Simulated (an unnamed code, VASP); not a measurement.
## One calculation of ReAgSeCl2, two programs

```
CELL_PARAMETERS angstrom
3.78038 0.00000 0.00000
1.89019 -6.52690 0.00000
0.00000 0.00000 -8.40043
ATOMIC_POSITIONS crystal
Cl 0.34378 0.31244 0.43785
Cl 0.65622 0.68756 0.93785
Cl 0.65622 0.68756 0.56215
Cl 0.34378 0.31244 0.06215
Re 0.29152 0.41696 0.75000
Re 0.70848 0.58304 0.25000
Ag 0.00000 0.00000 0.50000
Ag 0.00000 0.00000 0.00000
Se 0.91903 0.16194 0.75000
Se 0.08097 0.83806 0.25000
```

Alike in both runs: task single point; functional PBE; k mesh 5 × 5 × 2; occupations gaussian, width 0.1186 eV; no spin polarisation; Hubbard terms Ag d U = 6.0 eV.

|  | VASP | unnamed code |
| --- | --- | --- |
| version | VASP 6.6.1 | unnamed code |
| potentials or method | VASP PAW PBE potentials, release 64 (Cl, Re, Ag, Se) | PAW plane waves |
| plane-wave cutoff (eV) | 600 | 420 |
| valence electrons in the cell | 76 | 128 |

|  | VASP | unnamed code | unnamed code less VASP |
| --- | --- | --- | --- |
| gap on the k mesh at the Fermi level (eV) | none | none | - |
| pressure (GPa) | -0.2 | 1.4 | +1.59 |
| traceless stress, the component that is largest in VASP (GPa) | -3.15 | -3.96 | -0.808 |
| rms of the force components (eV/Å) | 1.060 | 1.141 | +0.0811 |

The programs project onto different local orbitals, so the same U acts differently, and such runs can settle in different states. Atom by atom the forces differ by 0.114 eV/Å (rms over components). A gap of «none» marks a metal or a gap that the smearing closes. VASP's potentials hold 76 valence electrons a cell and the unnamed code's 128, so a difference there can come from the potentials and not from the codes. The unnamed code's warnings: filled band counts differ across k points.

The k mesh is coarse, so the values compare programs but aren't converged. Spin-orbit coupling is off throughout.

How long it took:

|  | VASP | unnamed code |
| --- | --- | --- |
| wall time | not given | 25 s |
| run on | 1 core | 1 thread |
| processor | Intel Xeon 6975P-C (Granite Rapids) | Intel Xeon Platinum 8375C (Ice Lake) |
| launch command | `mpirun -np 1 vasp_std > vasp.out` | `dft run input.yaml --threads 1 --pin off --max-ram 2560MiB --backend cpu --events-out ev --progress --plain --runs-dir out` |

Each time is that of a single run on a host shared with other jobs, which can slow it. A run may also have computed things that aren't shown. The unnamed code was a development build. These times show the scale of the cost.
